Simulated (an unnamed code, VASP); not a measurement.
BP: VASP beside the unnamed code

The input INCAR:

```
ALGO = Normal ; EDIFF = 1E-7
ENCUT = 520 ; GGA = PE
ISIF = 2 ; ISMEAR = 0
LASPH = T ; LCHARG = F
LREAL = F ; LWAVE = F
NBANDS = 11 ; NELM = 100
PREC = Accurate ; SIGMA = 0.05
```

Contents of KPOINTS:

```
k-points
0
Gamma
  10 10 10
```

Contents of POSCAR:

```
BP
1.0
   -0.0226900000      2.2690000000      2.2690000000
    2.2463100000      0.0000000000      2.2463100000
    2.2690000000      2.2690000000     -0.0226900000
B P
1 1
Direct
    0.0000000000      0.0000000000      0.0000000000
    0.7500000000      0.7500000000      0.7500000000
```

Input for the unnamed code:

```yaml
crystal:
  lattice:
    - [-0.02269, 2.269, 2.269]
    - [2.24631, 0.0, 2.24631]
    - [2.269, 2.269, -0.02269]
  atoms:
    - { symbol: B, position: [0.0, 0.0, 0.0] }
    - { symbol: P, position: [0.75, 0.75, 0.75] }
basis:
  ecutwfc: 420
kpoints:
  mp_grid: { grid: [10, 10, 10] }
hamiltonian:
  xc: pbe
scf:
  occupations: { method: gaussian, width: 0.05 }
output:
  forces: true
  stress: true
  eigenvalues: true
```

Change from the starting cell: strain -0.0200 x Voigt [0, 0, 0, 0, 1, 0], atoms carried along.

Alike in both runs: task single point; functional PBE; k mesh 10 × 10 × 10; occupations gaussian, width 0.05 eV; no spin polarisation.

```csv
,VASP,unnamed code
version,VASP 6.6.1,unnamed code
potentials or method,"VASP PAW PBE potentials, release 64 (B, P), cutoff 520 eV","scalar-relativistic, plane waves, PAW"
valence electrons in the cell,8,8
```

The unnamed code gave:

* gap on the k mesh at the Fermi level (eV): 1.19
* least direct gap on the mesh (eV): 3.17
* pressure (GPa): 1.2
* traceless stress, the component that is largest in VASP (GPa): 4.13
* rms of the force components (eV/Å): 0.085

Which values does VASP return?

gap on the k mesh at the Fermi level (eV): 1.19; least direct gap on the mesh (eV): 3.17; pressure (GPa): 1.0; traceless stress, the component that is largest in VASP (GPa): 4.13; rms of the force components (eV/Å): 0.084.

Atom by atom the forces differ by 0.001 eV/Å (rms over components).

Cost of the runs:

- unnamed code: 3.2 s of wall time on 1 thread of an Arm Neoverse V2, started by `dft run input.yaml --threads 1 --pin off --max-ram 2560MiB --backend cpu --events-out ev --progress --plain --runs-dir out`.

Each run was timed once on a shared host, so it is rough. A time includes anything else that the run computed. The unnamed code was a development build.
